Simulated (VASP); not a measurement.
Wanted: the native input for a VASP 6.6.1 run.

```yaml
Task: relaxation of cell and atoms
Functional: PBE
Potentials_or_basis: VASP PAW PBE potentials, release 64 (Ta_pv, N)
Cutoff: 600 eV
k_mesh: 13 × 13 × 13
Occupations: fermi-dirac, width 0.15 eV
Spin: no spin polarisation
Target_pressure: 10 GPa
Dipole_correction: no
Further_INCAR_settings: ALGO = Normal; EDIFF = 1e-07; IBRION = 2; EDIFFG = -0.01; NSW = 80; ISIF = 3
```

The structure of TaN lies in POSCAR:

```
TaN
1.0
    0.0000000000      2.1790000000      2.1790000000
    2.1790000000      0.0000000000      2.1790000000
    2.1790000000      2.1790000000      0.0000000000
Ta N
1 1
Direct
    0.5000000000      0.5000000000      0.5000000000
    0.0000000000      0.0000000000      0.0000000000
```

One way to write it, as run:

INCAR

```
SYSTEM = TaN
ALGO = Normal
EDIFF = 1E-7
EDIFFG = -0.01
ENCUT = 600
GGA = PE
GGA_COMPAT = .FALSE.
IBRION = 2
ISIF = 3
ISMEAR = -1
LASPH = .TRUE.
LCHARG = .FALSE.
LREAL = .FALSE.
LWAVE = .FALSE.
NELM = 120
NELMIN = 4
NSW = 80
PREC = Accurate
PSTRESS = 100.0
SIGMA = 0.15
```

KPOINTS

```
k-points
0
G
  13 13 13
  0 0 0
```

Potentials or basis: VASP PAW PBE potentials, release 64 (Ta_pv, N).

Run with:

```console
$ cat potpaw_PBE.64/Ta_pv/POTCAR potpaw_PBE.64/N/POTCAR > POTCAR
$ mpirun -np 1 vasp_std > vasp.out
```

It gave:

```yaml
Relaxed_volume: 10.50 Å³/atom
Relaxed_cell: a = 3.097 Å, b = 3.097 Å, c = 3.097 Å, α = 60.00°, β = 60.00°, γ = 60.00°
Space_group_after_relaxing_to_0.1_Å: Fm-3m (No. 225)
Energy_change_on_relaxing_the_run_minimises_the_enthalpy: -12.3 meV/atom
Ionic_steps: 3
Pressure_after_relaxing: 9.9 GPa
Band_gap_on_the_k_mesh: zero (bands 8 and 9 overlap by 3.93 eV)
```

Caveat: the cell is relaxed towards a set pressure, so the run minimises the enthalpy, not the energy; the highest band is partly filled, so the run has too few bands; spin-orbit coupling is left out, which moves the levels of the heavy elements.

It took 58 s on 1 thread of Intel(R) Xeon(R) Processor (Emerald Rapids) (shared host), peak memory 0.19 GiB.
